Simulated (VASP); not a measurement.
# W in VASP: single point with PBE

Aim: the single point of W with PBE.

Program: VASP 6.6.1. These are calculated values, not measurements. Logs are shortened: lines on timing, memory, paths and dates and some standing lists are left out, and cuts for length are marked.

### 1 The cell of the first run

The cell holds a slab with vacuum, 8 atoms: a = 3.184 Å, b = 3.184 Å, c = 26.142 Å, α = 90.00°, β = 90.00°, γ = 90.00°.

### 2 Single point, PBE (atoms taken out)

Contents of INCAR:

```
SYSTEM = W
PREC = Accurate ; ENCUT = 520
EDIFF = 1E-7 ; ISMEAR = 0
SIGMA = 0.1 ; LREAL = .False.
LASPH = .True. ; NELM = 100
ALGO = Fast ; ISIF = 2
LWAVE = .False. ; LCHARG = .False.
LDIPOL = .True. ; IDIPOL = 3
DIPOL = 0.5 0.5 0.500 ; GGA = PE
NBANDS = 66
```

Contents of KPOINTS:

```
Automatic mesh
0
Gamma
  11 11 1
  0 0 0
```

Contents of POSCAR:

```
W
1.0
    3.1835586448      0.0000000000      0.0000000000
    0.0000000000      3.1835586448      0.0000000000
    0.0000000000      0.0000000000     26.1424552568
W
8
Direct
    0.5000000000      0.5000000000      0.2868896562
    0.0000000000      0.0000000000      0.3477783258
    0.5000000000      0.5000000000      0.4086669955
    0.0000000000      0.0000000000      0.4695556652
    0.5000000000      0.5000000000      0.5304443348
    0.0000000000      0.0000000000      0.5913330045
    0.5000000000      0.5000000000      0.6522216742
    0.0000000000      0.0000000000      0.7131103438
```

Potentials or basis: VASP PAW PBE potentials, release 64 (W_sv).

Launch:

```sh
$ cat potpaw_PBE.64/W_sv/POTCAR > POTCAR
$ mpirun -np 1 vasp_std > vasp.out
```

OUTCAR:

```text
SYSTEM = W
   PREC = Accurate
   ENCUT = 520
   EDIFF = 1E-7
   ISMEAR = 0
   LREAL = .False.
   LASPH = .True.
   NELM = 100
   ISIF = 2
   GGA = PE

 ion  position               nearest neighbor table
   1  0.500  0.500  0.287-   2 2.76   2 2.76   2 2.76   2 2.76   3 3.18
   2  0.000  0.000  0.348-   1 2.76   1 2.76   1 2.76   1 2.76   3 2.76   3 2.76   3 2.76   3 2.76
                             4 3.18
   3  0.500  0.500  0.409-   2 2.76   4 2.76   2 2.76   4 2.76   2 2.76   4 2.76   2 2.76   4 2.76
                             1 3.18   5 3.18
   4  0.000  0.000  0.470-   5 2.76   5 2.76   5 2.76   5 2.76   3 2.76   3 2.76   3 2.76   3 2.76
                             6 3.18   2 3.18
   5  0.500  0.500  0.530-   4 2.76   4 2.76   4 2.76   4 2.76   6 2.76   6 2.76   6 2.76   6 2.76
                             3 3.18   7 3.18
   6  0.000  0.000  0.591-   5 2.76   7 2.76   5 2.76   7 2.76   5 2.76   7 2.76   5 2.76   7 2.76
                             8 3.18   4 3.18
   7  0.500  0.500  0.652-   8 2.76   8 2.76   8 2.76   8 2.76   6 2.76   6 2.76   6 2.76   6 2.76
                             5 3.18
   8  0.000  0.000  0.713-   7 2.76   7 2.76   7 2.76   7 2.76   6 3.18

  LATTYP: Found a simple tetragonal cell.
 ALAT       =     3.1835586448
 C/A-ratio  =     8.2117083973

  Lattice vectors:

 A1 = (   3.1835586448,   0.0000000000,   0.0000000000)
 A2 = (   0.0000000000,   3.1835586448,   0.0000000000)
 A3 = (   0.0000000000,   0.0000000000,  26.1424552568)

Analysis of symmetry for initial positions (statically):
=====================================================================
 Subroutine PRICEL returns:
 Original cell was already a primitive cell.

 Routine SETGRP: Setting up the symmetry group for a
 simple tetragonal supercell.

 Subroutine GETGRP returns: Found 16 space group operations
 (whereof  8 operations were pure point group operations)
 out of a pool of 16 trial point group operations.

The static configuration has the point symmetry C_4v.
 The point group associated with its full space group is D_4h.

Analysis of symmetry for dynamics (positions and initial velocities):
=====================================================================
 Subroutine PRICEL returns:
 Original cell was already a primitive cell.

 Routine SETGRP: Setting up the symmetry group for a
 simple tetragonal supercell.

 Subroutine GETGRP returns: Found 16 space group operations
 (whereof  8 operations were pure point group operations)
 out of a pool of 16 trial point group operations.

The dynamic configuration has the point symmetry C_4v.
 The point group associated with its full space group is D_4h.

[... 123 lines left out ...]
   IALGO  =     68    algorithm
   IMIX   =      4    mixing-type and parameters
     AMIX     =   0.40;   BMIX     =  1.00
     AMIX_MAG =   1.60;   BMIX_MAG =  1.00
  volume/ion in A,a.u.               =      33.12       223.50
  Fermi-wavevector in a.u.,A,eV,Ry     =   1.228637  2.321787 20.538649  1.509548
  Thomas-Fermi vector in A             =   2.363555
   LORBIT       =      0    0 simple, 1 ext, 2 COOP (PROOUT), +10 PAW based schemes
   GGA     = PE    functional components
   LHFCALC =     F    Hartree Fock is set to
   AEXX    =    0.0000 exact exchange contribution
   IVDW    =     0    specifies the selected vdW correction
   LEPSILON=     F    determine dielectric tensor
   LRPA    =     F    only Hartree local field effects (RPA)
 non-spin polarized calculation
 RMM-DIIS sequential band-by-band and
 Gauss-broadening in eV      SIGMA  =   0.10
  energy-cutoff  :      520.00
  volume of cell :      264.95
 maximum number of plane-waves:      7195
 NGX is ok and might be reduce to    24

 dipolmoment           0.000000      0.000000     -0.000000 electrons x Angstroem

 number of electron     111.9999983 magnetization

 dipolmoment           0.000000      0.000000      0.000000 electrons x Angstroem

 Free energy of the ion-electron system (eV)
  ---------------------------------------------------
  ext. energy  EPLUGINS =         0.00000000
  ---------------------------------------------------
  free energy    TOTEN  =       -98.23137595 eV

  energy without entropy =      -98.19121439  energy(sigma->0) =      -98.21129517

 E-fermi :   3.3298     XC(G=0):  -7.5453

 val. band max:        3.3126381850   @ k =   0.2727   0.2727   0.0000
 cond. band min:       3.3331344753   @ k =   0.2727   0.2727   0.0000
 fundamental gap:      0.0204962903
 Fermi energy:         3.3297986392

 k-point     1 :       0.0000    0.0000    0.0000
  band No.  band energies     occupation
      1     -70.7909      2.00000
      2     -70.7596      2.00000
      3     -70.6887      2.00000
      4     -70.6355      2.00000
      5     -70.6223      2.00000
      6     -70.5990      2.00000
[... 1438 lines left out ...]
     65       6.4988      0.00000
     66       6.5529      0.00000

------------------------ aborting loop because EDIFF is reached ----------------------------------------

 vacuum level on the upper side and lower side of the slab       (xc-potential included)        -0.144        -0.144

  FORCE on cell =-STRESS in cart. coord.  units (eV):
  Direction    XX          YY          ZZ          XY          YZ          ZX
  --------------------------------------------------------------------------------------
  -------------------------------------------------------------------------------------
  Total       -8.4424730     -8.4424730     -6.2665468      0.0000000      0.0000000     -0.0000000
  in kB      -51.0514614    -51.0514614    -37.8936801      0.0000000      0.0000000     -0.0000000
  external PRESSURE =     -46.6655343 kB  Pullay stress =       0.0000000 kB

 VOLUME and BASIS-vectors are now :
 -----------------------------------------------------------------------------
  energy-cutoff  :      520.00
  volume of cell :      264.95
      direct lattice vectors                 reciprocal lattice vectors
     3.183558645  0.000000000  0.000000000     0.314113893  0.000000000  0.000000000
     0.000000000  3.183558645  0.000000000     0.000000000  0.314113893  0.000000000
     0.000000000  0.000000000 26.142455257     0.000000000  0.000000000  0.038251954

 POSITION                                       TOTAL-FORCE (eV/Angst)
 -----------------------------------------------------------------------------------
      1.59178      1.59178      7.50000        -0.000000     -0.000000      1.762524
      0.00000      0.00000      9.09178         0.000000     -0.000000     -1.679091
      1.59178      1.59178     10.68356        -0.000000      0.000000     -0.044090
      0.00000      0.00000     12.27534        -0.000000      0.000000      0.067838
      1.59178      1.59178     13.86712        -0.000000     -0.000000     -0.067838
      0.00000      0.00000     15.45890        -0.000000     -0.000000      0.044090
      1.59178      1.59178     17.05068        -0.000000     -0.000000      1.679091
      0.00000      0.00000     18.64246        -0.000000     -0.000000     -1.762524
 -----------------------------------------------------------------------------------
    total drift:                                0.000000     -0.000000      0.000000

  FREE ENERGIE OF THE ION-ELECTRON SYSTEM (eV)
  ---------------------------------------------------
  free  energy   TOTEN  =       -98.2313759464 eV

  energy  without entropy=      -98.1912143914  energy(sigma->0) =      -98.21129517

 vacuum level on the upper side and lower side of the slab         7.409         7.409
```

stdout:

```text
POSCAR found type information on POSCAR W
 POSCAR found :  1 types and       8 ions
 scaLAPACK will be used
 LDA part: xc-table for (Slater+PW92), standard interpolation
 POSCAR, INCAR and KPOINTS ok, starting setup
 FFT: planning ... GRIDC
 FFT: planning ... GRID_SOFT
 FFT: planning ... GRID
 WAVECAR not read
 entering main loop
```

Run time: 20 min. Hardware: 1 thread of Oxide Virtual Turin-like, shared host; peak memory 0.43 GiB.

Results:

```yaml
Free_energy: -98.2314 eV
Largest_force: 1.763 eV/Å
Band_gap_on_the_k_mesh: zero (bands 56 and 57 overlap by 1.98 eV)
```

Forces on the atoms (eV/Å):
```
W    0.000  0.000  1.763
W    0.000  0.000 -1.679
W    0.000  0.000 -0.044
W    0.000  0.000  0.068
W    0.000  0.000 -0.068
W    0.000  0.000  0.044
W    0.000  0.000  1.679
W    0.000  0.000 -1.763
```

Levels at points of the mesh, in eV from the Fermi level:
```
           k point  band 53  band 54  band 55  band 56  band 57  band 58  band 59  band 60
(0.00, 0.00, 0.00)    -0.46    -0.33    -0.33    -0.33    -0.25    -0.24     0.30     0.40
```

Caveat: the cell differs from its parent crystal (atoms taken out); spin-orbit coupling is left out, which moves the levels of the heavy elements.

The gap in the log of VASP goes by the Fermi energy; the results here count the filled bands.